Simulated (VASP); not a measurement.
# Pt (R-3m) in VASP: settings compared

Aim: see how the results for Pt move with the level of theory and the settings. Levels: PBEsol, revPBE. Tasks: single point.

All numbers are computed with VASP 6.6.1; they aren't measurements. Logs are shortened: lines on timing, memory, paths and dates and some standing lists are left out, and cuts for length are marked.

### 1 The cell of the first run

It takes space group R-3m (No. 166, trigonal). Conventional cell: a = 2.708 Å, b = 2.708 Å, c = 6.973 Å, α = 90.00°, β = 90.00°, γ = 120.00°. Pt (site symmetry -3m) has 12 Pt at 2.71 to 2.80 Å within 3.6 Å.

### 2 Single point, PBEsol

INCAR reads:

```
SYSTEM = Pt
PREC = Accurate ; ENCUT = 500
EDIFF = 1E-6 ; ISMEAR = 0
SIGMA = 0.1 ; LREAL = .False.
LASPH = .True. ; NELM = 120
ALGO = Normal ; ISIF = 2
LWAVE = .False. ; LCHARG = .False.
GGA = PS ; NBANDS = 11
GGA_COMPAT = .False.
```

KPOINTS reads:

```
regular mesh
0
Gamma
  15 15 15
  0 0 0
```

POSCAR reads:

```
Pt
1.0
    2.7083818991      0.0000000000      0.0000000000
   -1.3541909495      2.3455275278      0.0000000000
    1.3541909495      0.7818425093      2.3244812203
Pt
1
Direct
    0.0000000000      0.0000000000      0.0000000000
```

Potentials or basis: VASP PAW PBE potentials, release 64 (Pt).

Launch:

```bash
$ cat potpaw_PBE.64/Pt/POTCAR > POTCAR
$ mpirun -np 1 vasp_std > vasp.out
```

OUTCAR:

```text
SYSTEM = Pt
   PREC = Accurate
   ENCUT = 500
   EDIFF = 1E-6
   ISMEAR = 0
   LREAL = .False.
   LASPH = .True.
   NELM = 120
   ISIF = 2
   GGA = PS

 ion  position               nearest neighbor table
   1  0.000  0.000  0.000-

  LATTYP: Found a trigonal (rhomboedric) cell.
 ALAT       =     2.8014859951
 COS(alpha) =     0.5326815817

  Lattice vectors:

 A1 = (  -0.0000000001,  -1.5636850185,   2.3244812203)
 A2 = (   1.3541909495,   0.7818425093,   2.3244812203)
 A3 = (  -1.3541909496,   0.7818425093,   2.3244812203)

Analysis of symmetry for initial positions (statically):
=====================================================================
 Subroutine PRICEL returns:
 Original cell was already a primitive cell.

 Routine SETGRP: Setting up the symmetry group for a
 trigonal (rhombohedral) supercell.

 Subroutine GETGRP returns: Found 12 space group operations
 (whereof 12 operations were pure point group operations)
 out of a pool of 12 trial point group operations.

The static configuration has the point symmetry D_3d.

Analysis of symmetry for dynamics (positions and initial velocities):
=====================================================================
 Subroutine PRICEL returns:
 Original cell was already a primitive cell.

 Routine SETGRP: Setting up the symmetry group for a
 trigonal (rhombohedral) supercell.

 Subroutine GETGRP returns: Found 12 space group operations
 (whereof 12 operations were pure point group operations)
 out of a pool of 12 trial point group operations.

The dynamic configuration has the point symmetry D_3d.

 Subroutine INISYM returns: Found 12 space group operations
 (whereof 12 operations are pure point group operations),
 and found     1 'primitive' translations

----------------------------------------------------------------------------------------

                                     Primitive cell

  volume of cell :      14.7665

  direct lattice vectors                    reciprocal lattice vectors
     2.708381899  0.000000000  0.000000000     0.369224148  0.213171661 -0.286802346
    -1.354190949  2.345527528  0.000000000     0.000000000  0.426343323 -0.143401173
     1.354190949  0.781842509  2.324481220     0.000000000  0.000000000  0.430203519

  length of vectors
     2.708381899  2.708381899  2.801485995     0.513832866  0.449813879  0.430203519

  position of ions in fractional coordinates (direct lattice)
     0.000000000  0.000000000  0.000000000

[... 81 lines left out ...]
   ISIF   =      2    stress and relaxation
   ISYM   =      2    0-nonsym 1-usesym 2-fastsym
   POTIM  = 0.5000    time-step for ionic-motion
   TEBEG  =    0.0;   TEEND  =   0.0 temperature during run
   PSTRESS=    0.0 pullay stress
   NELECT =      10.0000    total number of electrons
   NUPDOWN=      -1.0000    fix difference up-down
   EMIN   =  10.00;   EMAX   =-10.00  energy-range for DOS
   EFERMI =   0.00;   METHOD = LEGACY
   ISMEAR =     0;   SIGMA  =   0.10  broadening in eV -4-tet -1-fermi 0-gaus
   EFERMI_NEDOS =   21; number of points for ismear=-14 and -15
   IALGO  =     38    algorithm
   IMIX   =      4    mixing-type and parameters
     AMIX     =   0.40;   BMIX     =  1.00
     AMIX_MAG =   1.60;   BMIX_MAG =  1.00
  volume/ion in A,a.u.               =      14.77        99.65
  Fermi-wavevector in a.u.,A,eV,Ry     =   1.437637  2.716741 28.120536  2.066801
  Thomas-Fermi vector in A             =   2.556693
   LORBIT       =      0    0 simple, 1 ext, 2 COOP (PROOUT), +10 PAW based schemes
   GGA     = PS    functional components
   LHFCALC =     F    Hartree Fock is set to
   AEXX    =    0.0000 exact exchange contribution
   IVDW    =     0    specifies the selected vdW correction
   LEPSILON=     F    determine dielectric tensor
   LRPA    =     F    only Hartree local field effects (RPA)
 non-spin polarized calculation
 Gauss-broadening in eV      SIGMA  =   0.10
  energy-cutoff  :      500.00
  volume of cell :       14.77
 maximum number of plane-waves:       384
   NGX =  9   NGY =  9   NGZ = 11

 number of electron      10.0000000 magnetization

 number of electron       9.9999997 magnetization

 Free energy of the ion-electron system (eV)
  ---------------------------------------------------
  ext. energy  EPLUGINS =         0.00000000
  ---------------------------------------------------
  free energy    TOTEN  =        -6.94912227 eV

  energy without entropy =       -6.94173423  energy(sigma->0) =       -6.94542825

 E-fermi :  11.5114     XC(G=0): -13.7499

 val. band max:       11.5083774831   @ k =  -0.4667   0.4000   0.2000
 cond. band min:      11.5156377377   @ k =   0.4667   0.4667   0.0667
 fundamental gap:      0.0072602547
 Fermi energy:        11.5114336978

 k-point     1 :       0.0000    0.0000    0.0000
  band No.  band energies     occupation
      1       0.9685      2.00000
      2       7.1663      2.00000
      3       7.7236      2.00000
      4       7.7236      2.00000
      5       9.8807      2.00000
      6       9.8807      2.00000
      7      26.0083      0.00000
      8      30.1381      0.00000
      9      31.7220      0.00000
     10      31.7220      0.00000
     11      36.5352      0.00000
[... 309 lines left out ...]
 k-point    24 :      -0.0667    0.1333   -0.0000
  band No.  band energies     occupation
      1       1.4715      2.00000
      2       7.3819      2.00000
      3       7.4479      2.00000
      4       8.0095      2.00000
      5       9.5986      2.00000
      6       9.8619      2.00000
      7      26.8277      0.00000
      8      29.7420      0.00000
      9      30.7822      0.00000
     10      32.2895      0.00000
     11      38.4289      0.00000

 [... further k-points ...]

------------------------ aborting loop because EDIFF is reached ----------------------------------------

  FORCE on cell =-STRESS in cart. coord.  units (eV):
  Direction    XX          YY          ZZ          XY          YZ          ZX
  --------------------------------------------------------------------------------------
  -------------------------------------------------------------------------------------
  Total        0.8292776      0.8292776     -0.0282839      0.0000000     -0.0000000      0.0000000
  in kB       89.9775294     89.9775294     -3.0688326      0.0000000     -0.0000000      0.0000000
  external PRESSURE =      58.9620754 kB  Pullay stress =       0.0000000 kB

 VOLUME and BASIS-vectors are now :
 -----------------------------------------------------------------------------
  energy-cutoff  :      500.00
  volume of cell :       14.77
      direct lattice vectors                 reciprocal lattice vectors
     2.708381899  0.000000000  0.000000000     0.369224148  0.213171661 -0.286802346
    -1.354190949  2.345527528  0.000000000     0.000000000  0.426343323 -0.143401173
     1.354190949  0.781842509  2.324481220     0.000000000  0.000000000  0.430203519

 POSITION                                       TOTAL-FORCE (eV/Angst)
 -----------------------------------------------------------------------------------
      0.00000      0.00000      0.00000         0.000000      0.000000      0.000000
 -----------------------------------------------------------------------------------
    total drift:                               -0.000000      0.000000      0.000000

  FREE ENERGIE OF THE ION-ELECTRON SYSTEM (eV)
  ---------------------------------------------------
  free  energy   TOTEN  =        -6.9491222720 eV

  energy  without entropy=       -6.9417342308  energy(sigma->0) =       -6.94542825
```

OSZICAR:

```text
N       E                     dE             d eps       ncg     rms          rms(c)
DAV:   1     0.382097510702E+02    0.38210E+02   -0.52309E+03  7723   0.817E+02
DAV:   2    -0.682155607451E+01   -0.45031E+02   -0.43381E+02  8635   0.177E+02
DAV:   3    -0.739598645297E+01   -0.57443E+00   -0.57067E+00  8875   0.190E+01
DAV:   4    -0.739818575036E+01   -0.21993E-02   -0.21991E-02  8795   0.138E+00
DAV:   5    -0.739820258625E+01   -0.16836E-04   -0.16837E-04  8917   0.111E-01    0.142E+01
DAV:   6    -0.700085803563E+01    0.39734E+00   -0.88042E-01  8192   0.747E+00    0.727E+00
DAV:   7    -0.695362665406E+01    0.47231E-01   -0.16710E-01  8813   0.313E+00    0.259E+00
DAV:   8    -0.694938604882E+01    0.42406E-02   -0.74316E-03  8294   0.788E-01    0.645E-01
DAV:   9    -0.694911720429E+01    0.26884E-03   -0.21326E-04  8480   0.135E-01    0.144E-02
DAV:  10    -0.694912206289E+01   -0.48586E-05   -0.35804E-06  9319   0.131E-02    0.625E-03
DAV:  11    -0.694912227203E+01   -0.20914E-06   -0.54468E-08  4744   0.217E-03
   1 F= -.69491223E+01 E0= -.69454283E+01  d E =-.738804E-02
```

stdout:

```text
POSCAR found type information on POSCAR Pt
 POSCAR found :  1 types and       1 ions
 scaLAPACK will be used
 -----------------------------------------------------------------------------
|                                                                             |
|                                                                             |
|     You enforced a specific xc type in the INCAR file but a different       |
|     I HOPE YOU KNOW WHAT YOU ARE DOING!                                     |
|                                                                             |
 -----------------------------------------------------------------------------

 LDA part: xc-table for (Slater+PW92), standard interpolation
 POSCAR, INCAR and KPOINTS ok, starting setup
 FFT: planning ... GRIDC
 FFT: planning ... GRID_SOFT
 FFT: planning ... GRID
 WAVECAR not read
 entering main loop
```

It took 34 s on 1 thread of Intel Xeon 8481C, shared host; peak memory 0.17 GiB.

What came out:

| Item | Value |
| --- | --- |
| Free energy | -6.9491 eV |
| Pressure | 5.9 GPa |
| Band gap on the k mesh | zero (bands 5 and 6 overlap by 2.30 eV) |

Caveat: the stress differs along the axes, from -0 to 9 GPa; the PAW data sets were made with another functional, which shifts forces and pressure a little; spin-orbit coupling is left out, which moves the levels of the heavy elements.

### 3 Single point, revPBE

Edit INCAR of step 2 so:

```diff
@@ -7,3 +7,3 @@
 LWAVE = .False. ; LCHARG = .False.
-GGA = PS ; NBANDS = 11
+GGA = RE ; NBANDS = 11
 GGA_COMPAT = .False.
```

KPOINTS is that of step 2.

Edit POSCAR of step 2 so:

```diff
@@ -4,3 +4,3 @@
    -1.3541909495      2.3455275278      0.0000000000
-    1.3541909495      0.7818425093      2.3244812203
+    1.3541909495      0.7818425093      2.3255883572
 Pt
```

Potentials or basis: VASP PAW PBE potentials, release 64 (Pt).

Launch:

```bash
$ cat potpaw_PBE.64/Pt/POTCAR > POTCAR
$ mpirun -np 1 vasp_std > vasp.out
```

It took 37 s on 1 thread of Intel Xeon (Emerald Rapids), shared host; peak memory 0.17 GiB.

Results (log left out):

- Free energy: -5.5086 eV
- Pressure: 20.0 GPa
- Band gap on the k mesh: zero (bands 5 and 6 overlap by 2.31 eV)

Stress tensor (GPa, compression positive):
```
23.34  0.00  0.00
 0.00 23.34  0.00
 0.00  0.00 13.18
```

Levels at points of the mesh, in eV from the Fermi level:
```
           k point  band 1  band 2  band 3  band 4  band 5  band 6  band 7  band 8  band 9  band 10
(0.00, 0.00, 0.00)  -10.43   -4.32   -3.76   -3.76   -1.64   -1.64   14.50   18.64   20.24    20.24
```

Caveat: the stress differs along the axes, from 13 to 23 GPa; the PAW data sets were made with another functional, which shifts forces and pressure a little; spin-orbit coupling is left out, which moves the levels of the heavy elements.

### 4 Single point, PBEsol

INCAR reads:

```
SYSTEM = Pt
  ALGO = Normal
  EDIFF = 1E-6
  ENCUT = 500
  GGA = PS
  GGA_COMPAT = .False.
  ISIF = 2
  ISMEAR = 0
  LASPH = .True.
  LCHARG = .False.
  LREAL = .False.
  LWAVE = .False.
  NBANDS = 11
  NELM = 120
  PREC = Accurate
  SIGMA = 0.1
```

KPOINTS reads:

```
k-points
0
Gamma
  15 15 15
  0 0 0
```

POSCAR is that of step 3.

Launch:

```bash
$ cat potpaw_PBE.64/Pt/POTCAR > POTCAR
$ mpirun -np 1 vasp_std > vasp.out
```

Wall time 21 s (1 thread of Intel Xeon 8481C, shared host); peak memory 0.17 GiB.

The run converged. Its results:

- Free energy: -6.9491 eV
- Pressure: 5.8 GPa
- Band gap on the k mesh: zero (bands 5 and 6 overlap by 2.30 eV)

Stress tensor (GPa, compression positive):
```
 8.88  0.00  0.00
 0.00  8.88  0.00
 0.00  0.00 -0.49
```

Levels at points of the mesh, in eV from the Fermi level:
```csv
k point,band 2,band 3,band 4,band 5,band 6,band 7,band 8,band 9
"(0.00, 0.00, 0.00)",-4.35,-3.78,-3.78,-1.63,-1.63,14.50,18.62,20.22
```

Caveat: the stress differs along the axes, from -0 to 9 GPa; the PAW data sets were made with another functional, which shifts forces and pressure a little; spin-orbit coupling is left out, which moves the levels of the heavy elements.

### 5 Summary

| level | cell | gap on the mesh (eV) | pressure (GPa) |
| --- | --- | --- | --- |
| PBEsol | a = 2.708, b = 2.708, c = 2.801 Å, angles 90.0, 61.1, 120.0°, 1 atom | none | 5.9 |
| revPBE | a = 2.708, b = 2.708, c = 2.802 Å, angles 90.0, 61.1, 120.0°, 1 atom | none | 20.0 |
| PBEsol | a = 2.708, b = 2.708, c = 2.802 Å, angles 90.0, 61.1, 120.0°, 1 atom | none | 5.8 |

Alike in all rows: task single point; potentials or basis VASP PAW PBE potentials, release 64 (Pt); no spin polarisation; k mesh 15 × 15 × 15; cutoff (eV) 500; smearing gaussian 0.1 eV.

The pressure there spans 5.8 GPa (PBEsol) to 20.0 GPa (revPBE); a positive pressure means that this level wants a larger cell, a negative one a smaller.

Caveats: the PAW data sets were made with another functional, which shifts forces and pressure a little; spin-orbit coupling is left out, which moves the levels of the heavy elements; the stress differs along the axes, from -0 to 9 GPa (at least some runs); the stress differs along the axes, from 13 to 23 GPa (at least some runs).

Absolute energies hang on the potentials; compare differences alone.
